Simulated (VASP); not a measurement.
# Na (Im-3m) in VASP: a series of runs

The runs below take Na through single point, relaxation of cell and atoms, with LDA.

Program: VASP 6.6.1. These are calculated values, not measurements. Logs are shortened: lines on timing, memory, paths and dates and some standing lists are left out, and cuts for length are marked.

**1. The cell of the first run**

Symmetry: Im-3m, No. 229, cubic system. Conventional cell: a = 4.057 Å, b = 4.057 Å, c = 4.057 Å, α = 90.00°, β = 90.00°, γ = 90.00°. Within 4.6 Å of Na (site symmetry m-3m) lie 14 Na at 3.51 to 4.06 Å.

**2. Single point, LDA**

Contents of INCAR:

```
SYSTEM = Na
ALGO = Normal
EDIFF = 1E-6
ENCUT = 500
GGA_COMPAT = .FALSE.
ISIF = 2
ISMEAR = -1
LASPH = .TRUE.
LCHARG = .TRUE.
LELF = .TRUE.
LREAL = .FALSE.
LVHAR = .TRUE.
LWAVE = .FALSE.
NBANDS = 10
NELM = 120
PREC = Accurate
SIGMA = 0.1
```

Contents of KPOINTS:

```
k-points
0
G
  11 11 11
  0 0 0
```

Contents of POSCAR:

```
Na
1.0
   -2.0287155330      2.0287155330      2.0287155330
    2.0287155330     -2.0287155330      2.0287155330
    2.0287155330      2.0287155330     -2.0287155330
Na
1
Direct
    0.0000000000      0.0000000000      0.0000000000
```

Potentials or basis: VASP PAW LDA potentials, release 64 (Na_pv).

Command:

```bash
> cat potpaw_LDA.64/Na_pv/POTCAR > POTCAR
> mpirun -np 1 vasp_std > vasp.out
```

OUTCAR:

```text
SYSTEM = Na
   EDIFF = 1E-6
   ENCUT = 500
   ISIF = 2
   ISMEAR = -1
   LASPH = .TRUE.
   LREAL = .FALSE.
   NELM = 120
   PREC = Accurate

 ion  position               nearest neighbor table
   1  0.000  0.000  0.000-

  LATTYP: Found a body centered cubic cell.
 ALAT       =     4.0574310660

  Lattice vectors:

 A1 = (  -2.0287155330,   2.0287155330,   2.0287155330)
 A2 = (   2.0287155330,  -2.0287155330,   2.0287155330)
 A3 = (   2.0287155330,   2.0287155330,  -2.0287155330)

Analysis of symmetry for initial positions (statically):
=====================================================================
 Subroutine PRICEL returns:
 Original cell was already a primitive cell.

 Routine SETGRP: Setting up the symmetry group for a
 body centered cubic supercell.

 Subroutine GETGRP returns: Found 48 space group operations
 (whereof 48 operations were pure point group operations)
 out of a pool of 48 trial point group operations.

The static configuration has the point symmetry O_h .

Analysis of symmetry for dynamics (positions and initial velocities):
=====================================================================
 Subroutine PRICEL returns:
 Original cell was already a primitive cell.

 Routine SETGRP: Setting up the symmetry group for a
 body centered cubic supercell.

 Subroutine GETGRP returns: Found 48 space group operations
 (whereof 48 operations were pure point group operations)
 out of a pool of 48 trial point group operations.

The dynamic configuration has the point symmetry O_h .

 Subroutine INISYM returns: Found 48 space group operations
 (whereof 48 operations are pure point group operations),
 and found     1 'primitive' translations

----------------------------------------------------------------------------------------

                                     Primitive cell

  volume of cell :      33.3982

  direct lattice vectors                    reciprocal lattice vectors
    -2.028715533  2.028715533  2.028715533     0.000000000  0.246461365  0.246461365
     2.028715533 -2.028715533  2.028715533     0.246461365  0.000000000  0.246461365
     2.028715533  2.028715533 -2.028715533     0.246461365  0.246461365  0.000000000

  length of vectors
     3.513838377  3.513838377  3.513838377     0.348549005  0.348549005  0.348549005

  position of ions in fractional coordinates (direct lattice)
     0.000000000  0.000000000  0.000000000

  ion indices of the primitive-cell ions
   primitive index   ion index
                 1           1

----------------------------------------------------------------------------------------

 KPOINTS: k-points

Automatic generation of k-mesh.
 Grid dimensions read from file:
 generate k-points for:   11   11   11

 Generating k-lattice:

  Cartesian coordinates                     Fractional coordinates (reciprocal lattice)
     0.000000000  0.022405579  0.022405579     0.090909091  0.000000000  0.000000000
     0.022405579  0.000000000  0.022405579     0.000000000  0.090909091  0.000000000
     0.022405579  0.022405579  0.000000000     0.000000000  0.000000000  0.090909091

  Length of vectors
     0.031686273  0.031686273  0.031686273

  Shift w.r.t. Gamma in fractional coordinates (k-lattice)
     0.000000000  0.000000000  0.000000000

 Subroutine IBZKPT returns following result:
 ===========================================

 Found     56 irreducible k-points:

 Following reciprocal coordinates:
            Coordinates               Weight
  0.000000  0.000000  0.000000      1.000000
  0.090909  0.000000  0.000000     12.000000
  0.181818  0.000000  0.000000     12.000000
  0.272727  0.000000  0.000000     12.000000
  0.363636  0.000000  0.000000     12.000000
  0.454545  0.000000  0.000000     12.000000
[... 16 lines left out ...]
  0.272727  0.181818  0.090909     48.000000
  0.363636  0.181818  0.090909     24.000000
 [... further k-points ...]
   k-points           NKPTS =     56   k-points in BZ     NKDIM =     56   number of bands    NBANDS=     10
   number of dos      NEDOS =    301   number of ions     NIONS =      1
   total plane-waves  NPLWV =  21952
   dimension x,y,z NGX =    28 NGY =   28 NGZ =   28
   dimension x,y,z NGXF=    56 NGYF=   56 NGZF=   56
   ions per type =               1
   NGX,Y,Z   is equivalent  to a cutoff of  13.25, 13.25, 13.25 a.u.
   NGXF,Y,Z  is equivalent  to a cutoff of  26.49, 26.49, 26.49 a.u.
 SYSTEM =  Na
   PREC   = accura    normal or accurate (medium, high low for compatibility)
   ISTART =      0    job   : 0-new  1-cont  2-samecut
   ICHARG =      2    charge: 1-file 2-atom 10-const
   ISPIN  =      1    spin polarized calculation?
   LNONCOLLINEAR =      F non collinear calculations
   LSORBIT =      F    spin-orbit coupling
   LASPH  =      T    aspherical Exc in radial PAW
   ENCUT  =  500.0 eV  36.75 Ry    6.06 a.u.   6.41  6.41  6.41*2*pi/ulx,y,z
   NELM   =    120;   NELMIN=  2; NELMDL= -5     # of ELM steps
   EDIFF  = 0.1E-05   stopping-criterion for ELM
   LREAL  =      F    real-space projection
   EDIFFG = 0.1E-04   stopping-criterion for IOM
   NSW    =      0    number of steps for IOM
   IBRION =     -1    ionic relax: 0-MD 1-quasi-New 2-CG
   NFREE  =      0    steps in history (QN), initial steepest desc. (CG)
   ISIF   =      2    stress and relaxation
   ISYM   =      2    0-nonsym 1-usesym 2-fastsym
   POTIM  = 0.5000    time-step for ionic-motion
   TEBEG  =    0.0;   TEEND  =   0.0 temperature during run
   PSTRESS=    0.0 pullay stress
   NELECT =       7.0000    total number of electrons
   NUPDOWN=      -1.0000    fix difference up-down
   EMIN   =  10.00;   EMAX   =-10.00  energy-range for DOS
   EFERMI =   0.00;   METHOD = LEGACY
   ISMEAR =    -1;   SIGMA  =   0.10  broadening in eV -4-tet -1-fermi 0-gaus
   EFERMI_NEDOS =   21; number of points for ismear=-14 and -15
   IALGO  =     38    algorithm
   IMIX   =      4    mixing-type and parameters
     AMIX     =   0.40;   BMIX     =  1.00
     AMIX_MAG =   1.60;   BMIX_MAG =  1.00
  volume/ion in A,a.u.               =      33.40       225.38
  Fermi-wavevector in a.u.,A,eV,Ry     =   0.972448  1.837660 12.866417  0.945655
  Thomas-Fermi vector in A             =   2.102747
   LORBIT       =      0    0 simple, 1 ext, 2 COOP (PROOUT), +10 PAW based schemes
   GGA     = CA    functional components
   LHFCALC =     F    Hartree Fock is set to
   AEXX    =    0.0000 exact exchange contribution
   IVDW    =     0    specifies the selected vdW correction
   LEPSILON=     F    determine dielectric tensor
   LRPA    =     F    only Hartree local field effects (RPA)
 non-spin polarized calculation
  energy-cutoff  :      500.00
  volume of cell :       33.40
 maximum number of plane-waves:       887
 NGX is ok and might be reduce to    28

 number of electron       7.0000010 magnetization

 Free energy of the ion-electron system (eV)
  ---------------------------------------------------
  ext. energy  EPLUGINS =         0.00000000
  ---------------------------------------------------
  free energy    TOTEN  =        -1.46327564 eV

  energy without entropy =       -1.45038037  energy(sigma->0) =       -1.45682800

 E-fermi :   0.4948     XC(G=0):  -7.0276

 val. band max:        0.4328054078   @ k =  -0.3636   0.4545   0.0909
 cond. band min:       0.5771707696   @ k =   0.1818   0.1818   0.1818
 fundamental gap:      0.1443653618
 Fermi energy:         0.4947787926

 k-point     1 :       0.0000    0.0000    0.0000
  band No.  band energies     occupation
      1     -24.3996      2.00000
      2     -24.3996      2.00000
      3     -24.3996      2.00000
      4      -3.0431      2.00000
      5      12.7852      0.00000
      6      12.7852      0.00000
      7      12.7852      0.00000
      8      13.9581      0.00000
      9      13.9581      0.00000
     10      14.6648      0.00000

 k-point     2 :       0.0909    0.0000    0.0000
  band No.  band energies     occupation
      1     -24.4038      2.00000
      2     -24.4010      2.00000
      3     -24.3996      2.00000
      4      -2.8863      2.00000
      5      11.0786      0.00000
      6      11.9689      0.00000
      7      12.2949      0.00000
      8      12.9778      0.00000
      9      13.3192      0.00000
     10      14.9935      0.00000

 k-point     3 :       0.1818    0.0000    0.0000
  band No.  band energies     occupation
      1     -24.4152      2.00000
      2     -24.4047      2.00000
      3     -24.3996      2.00000
      4      -2.4192      2.00000
      5       8.5959      0.00000
      6      10.8782      0.00000
      7      11.5261      0.00000
      8      11.9443      0.00000
      9      12.8937      0.00000
     10      15.1983      0.00000

 k-point     4 :       0.2727    0.0000    0.0000
  band No.  band energies     occupation
      1     -24.4299      2.00000
      2     -24.4096      2.00000
      3     -24.3996      2.00000
      4      -1.6512      2.00000
      5       6.2864      0.00000
      6      10.0133      0.00000
      7      10.8913      0.00000
      8      11.1626      0.00000
      9      12.3195      0.00000
     10      15.8632      0.00000

 k-point     5 :       0.3636    0.0000    0.0000
  band No.  band energies     occupation
      1     -24.4432      2.00000
      2     -24.4141      2.00000
      3     -24.3996      2.00000
      4      -0.5966      1.99996
      5       4.2056      0.00000
      6       9.4277      0.00000
      7      10.4591      0.00000
      8      10.6427      0.00000
      9      11.8280      0.00000
     10      16.6255      0.00000

 k-point     6 :       0.4545    0.0000    0.0000
  band No.  band energies     occupation
      1     -24.4512      2.00000
      2     -24.4167      2.00000
      3     -24.3996      2.00000
      4       0.7140      0.20098
      5       2.3836      0.00000
      6       9.1332      0.00000
      7      10.2420      0.00000
      8      10.3834      0.00000
      9      11.5560      0.00000
     10      17.3670      0.00000
[... 183 lines left out ...]
 k-point    21 :      -0.0909    0.0909    0.0909
  band No.  band energies     occupation
      1     -24.4051      2.00000
      2     -24.4024      2.00000
      3     -24.4024      2.00000
      4      -2.7301      2.00000
      5      10.9022      0.00000
      6      10.9022      0.00000
      7      11.2912      0.00000
      8      12.8527      0.00000
      9      13.0828      0.00000
     10      15.1344      0.00000

 k-point    22 :       0.1818    0.1818    0.0909
  band No.  band energies     occupation
      1     -24.4400      2.00000
      2     -24.4125      2.00000
      3     -24.4061      2.00000
      4      -0.4481      1.99984
      5       5.4955      0.00000
      6       6.1409      0.00000
      7       8.0042      0.00000
      8      14.7445      0.00000
      9      15.3729      0.00000
     10      16.6704      0.00000

 k-point    23 :       0.2727    0.1818    0.0909
  band No.  band energies     occupation
      1     -24.4424      2.00000
      2     -24.4195      2.00000
      3     -24.4073      2.00000
      4       0.7207      0.18912
      5       3.8546      0.00000
      6       5.5035      0.00000
      7       7.5087      0.00000
      8      14.6865      0.00000
      9      15.8857      0.00000
     10      16.7975      0.00000

 k-point    24 :       0.3636    0.1818    0.0909
  band No.  band energies     occupation
      1     -24.4424      2.00000
      2     -24.4231      2.00000
      3     -24.4076      2.00000
      4       1.9167      0.00000
      5       2.4409      0.00000
      6       5.3421      0.00000
      7       7.3509      0.00000
      8      14.5968      0.00000
      9      16.0243      0.00000
     10      17.1957      0.00000

 [... further k-points ...]

------------------------ aborting loop because EDIFF is reached ----------------------------------------

  FORCE on cell =-STRESS in cart. coord.  units (eV):
  Direction    XX          YY          ZZ          XY          YZ          ZX
  --------------------------------------------------------------------------------------
  -------------------------------------------------------------------------------------
  Total       -0.0158571     -0.0158571     -0.0158571      0.0000000      0.0000000     -0.0000000
  in kB       -0.7606965     -0.7606965     -0.7606965      0.0000000      0.0000000     -0.0000000
  external PRESSURE =      -0.7606965 kB  Pullay stress =       0.0000000 kB

 VOLUME and BASIS-vectors are now :
 -----------------------------------------------------------------------------
  energy-cutoff  :      500.00
  volume of cell :       33.40
      direct lattice vectors                 reciprocal lattice vectors
    -2.028715533  2.028715533  2.028715533     0.000000000  0.246461365  0.246461365
     2.028715533 -2.028715533  2.028715533     0.246461365  0.000000000  0.246461365
     2.028715533  2.028715533 -2.028715533     0.246461365  0.246461365  0.000000000

 POSITION                                       TOTAL-FORCE (eV/Angst)
 -----------------------------------------------------------------------------------
      0.00000      0.00000      0.00000        -0.000000      0.000000      0.000000
 -----------------------------------------------------------------------------------
    total drift:                               -0.000000     -0.000000     -0.000000

  FREE ENERGIE OF THE ION-ELECTRON SYSTEM (eV)
  ---------------------------------------------------
  free  energy   TOTEN  =        -1.4632756397 eV

  energy  without entropy=       -1.4503803677  energy(sigma->0) =       -1.45682800
```

Wall time 20 s (1 thread of Intel Xeon 8481C, shared host); peak memory 0.13 GiB.

Results:

```yaml
Free_energy: -1.4633 eV
Pressure: -0.1 GPa
Band_gap_on_the_k_mesh: zero (an odd number of electrons rules out a gap without spin polarisation)
```

Levels at points of the mesh, in eV from the Fermi level:
```tsv
k point	band 1	band 2	band 3	band 4	band 5	band 6	band 7
(0.00, 0.00, 0.00)	-24.89	-24.89	-24.89	-3.54	12.29	12.29	12.29
```

**3. Relaxation of cell and atoms, LDA**

This run uses another cell than the first one, of 37.71 Å³/atom.

Contents of INCAR:

```
ALGO = Normal
EDIFF = 1E-7
EDIFFG = -0.01
ENCUT = 500
GGA = CA
GGA_COMPAT = False
IBRION = 2
ISIF = 3
ISMEAR = -1
LASPH = True
LCHARG = False
LREAL = False
LWAVE = False
NELM = 120
NELMIN = 4
NSW = 80
PREC = Accurate
SIGMA = 0.1
```

Contents of KPOINTS:

```
k-points
0
Gamma
  11 11 11
```

Contents of POSCAR:

```
Na
1.0
   -2.1125000000      2.1125000000      2.1125000000
    2.1125000000     -2.1125000000      2.1125000000
    2.1125000000      2.1125000000     -2.1125000000
Na
1
Direct
    0.0000000000      0.0000000000      0.0000000000
```

Potentials or basis: VASP PAW LDA potentials, release 64 (Na_pv).

Command:

```bash
> cat potpaw_LDA.64/Na_pv/POTCAR > POTCAR
> mpirun -np 1 vasp_std > vasp.out
```

OUTCAR:

```text
EDIFF = 1E-7
   EDIFFG = -0.01
   ENCUT = 500
   GGA = CA
   IBRION = 2
   ISIF = 3
   ISMEAR = -1
   LASPH = True
   LREAL = False
   NELM = 120
   NELMIN = 4
   NSW = 80
   PREC = Accurate

 ion  position               nearest neighbor table
   1  0.000  0.000  0.000-

  LATTYP: Found a body centered cubic cell.
 ALAT       =     4.2250000000

  Lattice vectors:

 A1 = (  -2.1125000000,   2.1125000000,   2.1125000000)
 A2 = (   2.1125000000,  -2.1125000000,   2.1125000000)
 A3 = (   2.1125000000,   2.1125000000,  -2.1125000000)

Analysis of symmetry for initial positions (statically):
=====================================================================
 Subroutine PRICEL returns:
 Original cell was already a primitive cell.

 Routine SETGRP: Setting up the symmetry group for a
 body centered cubic supercell.

 Subroutine GETGRP returns: Found 48 space group operations
 (whereof 48 operations were pure point group operations)
 out of a pool of 48 trial point group operations.

The static configuration has the point symmetry O_h .

[... 166 lines left out ...]
  Total       -0.2187149     -0.2187149     -0.2187149      0.0000000      0.0000000      0.0000000
  in kB       -9.2926350     -9.2926350     -9.2926350      0.0000000      0.0000000      0.0000000
  external PRESSURE =      -9.2926350 kB  Pullay stress =       0.0000000 kB
[... 57 lines left out ...]
--------------------------------------- Ionic step        3  -------------------------------------------

 number of electron       7.0000009 magnetization

 Free energy of the ion-electron system (eV)
  ---------------------------------------------------
  ext. energy  EPLUGINS =         0.00000000
  ---------------------------------------------------
  free energy    TOTEN  =        -1.46356664 eV

  energy without entropy =       -1.45074128  energy(sigma->0) =       -1.45715396

 E-fermi :   0.5201     XC(G=0):  -7.0510

 val. band max:        0.4577300641   @ k =  -0.3636   0.4545   0.0909
 cond. band min:       0.6027549897   @ k =   0.1818   0.1818   0.1818
 fundamental gap:      0.1450249256
 Fermi energy:         0.5200676456

 k-point     1 :       0.0000    0.0000    0.0000
  band No.  band energies     occupation
      1     -24.3690      2.00000
      2     -24.3690      2.00000
      3     -24.3690      2.00000
      4      -3.0361      2.00000
      5      12.8633      0.00000
      6      12.8633      0.00000
      7      12.8633      0.00000
[... 221 lines left out ...]
 k-point    24 :       0.3636    0.1818    0.0909
  band No.  band energies     occupation
      1     -24.4131      2.00000
      2     -24.3931      2.00000
      3     -24.3773      2.00000
      4       1.9465      0.00000
      5       2.4773      0.00000
      6       5.3900      0.00000
      7       7.4194      0.00000

 [... further k-points ...]

------------------------ aborting loop because EDIFF is reached ----------------------------------------

  FORCE on cell =-STRESS in cart. coord.  units (eV):
  Direction    XX          YY          ZZ          XY          YZ          ZX
  --------------------------------------------------------------------------------------
  -------------------------------------------------------------------------------------
  Total        0.0093323      0.0093323      0.0093323     -0.0000000      0.0000000     -0.0000000
  in kB        0.4512650      0.4512650      0.4512650     -0.0000000      0.0000000     -0.0000000
  external PRESSURE =       0.4512650 kB  Pullay stress =       0.0000000 kB
[... 16 lines left out ...]
  FREE ENERGIE OF THE ION-ELECTRON SYSTEM (eV)
  ---------------------------------------------------
  free  energy   TOTEN  =        -1.4635666410 eV

  energy  without entropy=       -1.4507412820  energy(sigma->0) =       -1.45715396

 reached required accuracy - stopping structural energy minimisation
```

CONTCAR:

```text
Na
   1.00000000000000
    -2.0233407635312544    2.0233407635312544    2.0233407635312544
     2.0233407635312544   -2.0233407635312544    2.0233407635312544
     2.0233407635312544    2.0233407635312544   -2.0233407635312544
  Na
     1
Direct
     0.0000000000000000    0.0000000000000000    0.0000000000000000

  0.00000000E+00  0.00000000E+00  0.00000000E+00
```

Wall time 17 s (1 thread of Intel Xeon 8481C, shared host); peak memory 0.14 GiB.

Results:

- Free energy: -1.4636 eV
- Relaxed volume: 33.13 Å³/atom
- Relaxed cell: a = 3.505 Å, b = 3.505 Å, c = 3.505 Å, α = 109.47°, β = 109.47°, γ = 109.47°
- Space group after relaxing (to 0.1 Å): Im-3m (No. 229)
- Energy gained by relaxing: 14.0 meV/atom
- Ionic steps: 3
- Pressure after relaxing: 0.0 GPa
- Band gap on the k mesh: zero (an odd number of electrons rules out a gap without spin polarisation)

The path:
| step | energy change (eV) | largest force (eV/Å) | pressure (GPa) | volume (Å³) |
| --- | --- | --- | --- | --- |
| 1 | 0.0000 | 0.0000 | -0.93 | 37.71 |
| 2 | -0.0061 | 0.0000 | -0.74 | 36.53 |
| 3 | -0.0140 | 0.0000 | 0.05 | 33.13 |

Final structure:
```xyz
1
Lattice="-2.0233 2.0233 2.0233 2.0233 -2.0233 2.0233 2.0233 2.0233 -2.0233" Properties=species:S:1:pos:R:3 pbc="T T T"
Na    0.0000    0.0000    0.0000
```

LDA usually gives volumes a few per cent too small. Zero-point motion and thermal expansion aren't in these numbers.

The gap in the log of VASP goes by the Fermi energy; the results here count the filled bands.